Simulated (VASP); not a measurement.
# KNaF2 (R-3m) in VASP: single point with PBE

Aim: the single point of KNaF2 with PBE.

Everything below comes from runs of VASP 6.6.1. Logs are shortened: lines on timing, memory, paths and dates and some standing lists are left out, and cuts for length are marked.

## Step 1: The cell of the first run

It takes space group R-3m (No. 166, trigonal). Conventional cell: a = 3.567 Å, b = 3.567 Å, c = 17.718 Å, α = 90.00°, β = 90.00°, γ = 120.00°. Within 3.7 Å of K (site symmetry -3m) lie 6 F at 2.64 Å and 6 K at 3.57 Å and 6 Na at 3.60 Å. Na (site symmetry -3m) has 6 F at 2.43 Å within 3.2 Å. F (site symmetry 3m) has 3 Na at 2.43 Å and 3 K at 2.64 Å and 3 F at 3.32 Å within 3.4 Å.

## Step 2: Single point, PBE

Contents of INCAR:

```
  PREC = Accurate
  ENCUT = 600
  EDIFF = 1E-6
  ISMEAR = 0
  SIGMA = 0.02
  LREAL = False
  LASPH = True
  NELM = 120
  ALGO = Normal
  ISIF = 2
  LWAVE = False
  LCHARG = False
  GGA = PE
  NBANDS = 23
  GGA_COMPAT = False
```

Contents of KPOINTS:

```
Automatic mesh
0
Gamma
  9 9 9
```

Contents of POSCAR:

```
KNaF2
1.0
    1.7833161258      1.0295980453      5.9059455759
   -1.7833161258      1.0295980453      5.9059455759
    0.0000000000     -2.0591960906      5.9059455759
K Na F
1 1 2
Direct
    0.5000000000      0.5000000000      0.5000000000
    0.0000000000      0.0000000000      0.0000000000
    0.7399933331      0.7399933331      0.7399933331
    0.2600066669      0.2600066669      0.2600066669
```

Potentials or basis: VASP PAW PBE potentials, release 64 (K_sv, Na_pv, F).

Command:

```sh
$ cat potpaw_PBE.64/K_sv/POTCAR potpaw_PBE.64/Na_pv/POTCAR potpaw_PBE.64/F/POTCAR > POTCAR
$ mpirun -np 1 vasp_std > vasp.out
```

OUTCAR:

```text
PREC = Accurate
   ENCUT = 600
   EDIFF = 1E-6
   ISMEAR = 0
   LREAL = False
   LASPH = True
   NELM = 120
   ISIF = 2
   GGA = PE

 ion  position               nearest neighbor table
   1  0.500  0.500  0.500-   4 2.64   4 2.64   3 2.64   3 2.64   4 2.64   3 2.64
   2  0.000  0.000  0.000-
   3  0.740  0.740  0.740-   1 2.64   1 2.64   1 2.64
   4  0.260  0.260  0.260-   1 2.64   1 2.64   1 2.64

  LATTYP: Found a trigonal (rhomboedric) cell.
 ALAT       =     6.2546368148
 COS(alpha) =     0.8374142512

  Lattice vectors:

 A1 = (   1.7833161258,   1.0295980453,   5.9059455759)
 A2 = (  -1.7833161258,   1.0295980453,   5.9059455759)
 A3 = (   0.0000000000,  -2.0591960906,   5.9059455759)

Analysis of symmetry for initial positions (statically):
=====================================================================
 Subroutine PRICEL returns:
 Original cell was already a primitive cell.

 Routine SETGRP: Setting up the symmetry group for a
 trigonal (rhombohedral) supercell.

 Subroutine GETGRP returns: Found 12 space group operations
 (whereof 12 operations were pure point group operations)
 out of a pool of 12 trial point group operations.

The static configuration has the point symmetry D_3d.

Analysis of symmetry for dynamics (positions and initial velocities):
=====================================================================
 Subroutine PRICEL returns:
 Original cell was already a primitive cell.

 Routine SETGRP: Setting up the symmetry group for a
 trigonal (rhombohedral) supercell.

 Subroutine GETGRP returns: Found 12 space group operations
 (whereof 12 operations were pure point group operations)
 out of a pool of 12 trial point group operations.

The dynamic configuration has the point symmetry D_3d.

 Subroutine INISYM returns: Found 12 space group operations
 (whereof 12 operations are pure point group operations),
 and found     1 'primitive' translations

----------------------------------------------------------------------------------------

                                     Primitive cell

  volume of cell :      65.0634

  direct lattice vectors                    reciprocal lattice vectors
[... 86 lines left out ...]
   LNONCOLLINEAR =      F non collinear calculations
   LSORBIT =      F    spin-orbit coupling
   LASPH  =      T    aspherical Exc in radial PAW
   ENCUT  =  600.0 eV  44.10 Ry    6.64 a.u.  12.49 12.49 12.49*2*pi/ulx,y,z
   NELM   =    120;   NELMIN=  2; NELMDL= -5     # of ELM steps
   EDIFF  = 0.1E-05   stopping-criterion for ELM
   LREAL  =      F    real-space projection
   EDIFFG = 0.1E-04   stopping-criterion for IOM
   NSW    =      0    number of steps for IOM
   IBRION =     -1    ionic relax: 0-MD 1-quasi-New 2-CG
   NFREE  =      0    steps in history (QN), initial steepest desc. (CG)
   ISIF   =      2    stress and relaxation
   ISYM   =      2    0-nonsym 1-usesym 2-fastsym
   POTIM  = 0.5000    time-step for ionic-motion
   TEBEG  =    0.0;   TEEND  =   0.0 temperature during run
   PSTRESS=    0.0 pullay stress
   NELECT =      30.0000    total number of electrons
   NUPDOWN=      -1.0000    fix difference up-down
   EMIN   =  10.00;   EMAX   =-10.00  energy-range for DOS
   EFERMI =   0.00;   METHOD = LEGACY
   ISMEAR =     0;   SIGMA  =   0.02  broadening in eV -4-tet -1-fermi 0-gaus
   EFERMI_NEDOS =   21; number of points for ismear=-14 and -15
   IALGO  =     38    algorithm
   IMIX   =      4    mixing-type and parameters
     AMIX     =   0.40;   BMIX     =  1.00
     AMIX_MAG =   1.60;   BMIX_MAG =  1.00
  volume/ion in A,a.u.               =      16.27       109.77
  Fermi-wavevector in a.u.,A,eV,Ry     =   1.264745  2.390022 21.763609  1.599580
  Thomas-Fermi vector in A             =   2.398034
   LORBIT       =      0    0 simple, 1 ext, 2 COOP (PROOUT), +10 PAW based schemes
   GGA     = PE    functional components
   LHFCALC =     F    Hartree Fock is set to
   AEXX    =    0.0000 exact exchange contribution
   IVDW    =     0    specifies the selected vdW correction
   LEPSILON=     F    determine dielectric tensor
   LRPA    =     F    only Hartree local field effects (RPA)
 non-spin polarized calculation
 Gauss-broadening in eV      SIGMA  =   0.02
  energy-cutoff  :      600.00
  volume of cell :       65.06
 maximum number of plane-waves:      2188
 NGX is ok and might be reduce to    50
   NGX = 25   NGY = 25   NGZ = 25

 number of electron      30.0000002 magnetization

 Free energy of the ion-electron system (eV)
  ---------------------------------------------------
  ext. energy  EPLUGINS =         0.00000000
  ---------------------------------------------------
  free energy    TOTEN  =       -16.72524349 eV

  energy without entropy =      -16.72524349  energy(sigma->0) =      -16.72524349

 E-fermi :  -2.4717     XC(G=0):  -8.5768

 val. band max:       -2.5612305695   @ k =   0.0000   0.0000   0.0000
 cond. band min:       3.3600447717   @ k =   0.0000   0.0000   0.0000
 fundamental gap:      5.9212753412
 Fermi energy:        -2.4716972807

 k-point     1 :       0.0000    0.0000    0.0000
  band No.  band energies     occupation
      1     -28.8329      2.00000
      2     -22.1814      2.00000
      3     -21.9320      2.00000
      4     -21.9320      2.00000
      5     -21.4241      2.00000
      6     -21.2117      2.00000
[... 613 lines left out ...]
     22      11.5978      0.00000
     23      11.6893      0.00000

 [... further k-points ...]

------------------------ aborting loop because EDIFF is reached ----------------------------------------

  FORCE on cell =-STRESS in cart. coord.  units (eV):
  Direction    XX          YY          ZZ          XY          YZ          ZX
  --------------------------------------------------------------------------------------
  -------------------------------------------------------------------------------------
  Total       -0.0371234     -0.0371234     -0.0272771     -0.0000000      0.0000000      0.0000000
  in kB       -0.9141581     -0.9141581     -0.6716938     -0.0000000      0.0000000      0.0000000
  external PRESSURE =      -0.8333366 kB  Pullay stress =       0.0000000 kB

 VOLUME and BASIS-vectors are now :
 -----------------------------------------------------------------------------
  energy-cutoff  :      600.00
  volume of cell :       65.06
      direct lattice vectors                 reciprocal lattice vectors
     1.783316126  1.029598045  5.905945576     0.280376537  0.161875469  0.056440299
    -1.783316126  1.029598045  5.905945576    -0.280376537  0.161875469  0.056440299
     0.000000000 -2.059196091  5.905945576     0.000000000 -0.323750938  0.056440299

 POSITION                                       TOTAL-FORCE (eV/Angst)
 -----------------------------------------------------------------------------------
      0.00000      0.00000      8.85892         0.000000      0.000000      0.000000
      0.00000      0.00000      0.00000         0.000000     -0.000000      0.000000
      0.00000      0.00000     13.11108         0.000000     -0.000000     -0.017074
      0.00000      0.00000      4.60676         0.000000      0.000000      0.017074
 -----------------------------------------------------------------------------------
    total drift:                                0.000000      0.000000     -0.000000

  FREE ENERGIE OF THE ION-ELECTRON SYSTEM (eV)
  ---------------------------------------------------
  free  energy   TOTEN  =       -16.7252434851 eV

  energy  without entropy=      -16.7252434851  energy(sigma->0) =      -16.72524349
```

OSZICAR:

```text
N       E                     dE             d eps       ncg     rms          rms(c)
DAV:   1     0.315948563075E+03    0.31595E+03   -0.16638E+04  3926   0.153E+03
DAV:   2     0.578694959227E+01   -0.31016E+03   -0.29053E+03  4414   0.438E+02
DAV:   3    -0.175780011361E+02   -0.23365E+02   -0.23200E+02  5019   0.115E+02
DAV:   4    -0.188984018666E+02   -0.13204E+01   -0.13176E+01  6484   0.191E+01
DAV:   5    -0.189069431735E+02   -0.85413E-02   -0.85405E-02  4925   0.152E+00    0.839E+00
DAV:   6    -0.167634049987E+02    0.21435E+01   -0.81311E+00  5201   0.184E+01    0.482E+00
DAV:   7    -0.167291253755E+02    0.34280E-01   -0.20112E-01  4328   0.347E+00    0.269E+00
DAV:   8    -0.167195339235E+02    0.95915E-02   -0.82764E-02  5030   0.427E+00    0.389E-01
DAV:   9    -0.167239016055E+02   -0.43677E-02   -0.15069E-02  5743   0.104E+00    0.156E-01
DAV:  10    -0.167251868578E+02   -0.12853E-02   -0.21390E-03  4190   0.398E-01    0.759E-02
DAV:  11    -0.167252093367E+02   -0.22479E-04   -0.13066E-04  5568   0.124E-01    0.424E-02
DAV:  12    -0.167252419801E+02   -0.32643E-04   -0.32565E-05  4071   0.445E-02    0.504E-03
DAV:  13    -0.167252433482E+02   -0.13681E-05   -0.16759E-06  4242   0.111E-02    0.315E-03
DAV:  14    -0.167252434851E+02   -0.13691E-06   -0.50326E-07  3419   0.605E-03
   1 F= -.16725243E+02 E0= -.16725243E+02  d E =-.306364E-13
```

Wall time 6.8 min (1 thread of Intel Xeon 8481C, shared host); peak memory 0.43 GiB.

Results:

| Property | Result |
| --- | --- |
| Free energy | -16.7252 eV |
| Pressure | -0.1 GPa |
| Largest force | 0.017 eV/Å |
| Band gap on the k mesh | 5.92 eV |

Forces on the atoms (eV/Å):
```
K    0.000  0.000  0.000
Na   0.000  0.000  0.000
F    0.000  0.000 -0.017
F    0.000  0.000  0.017
```
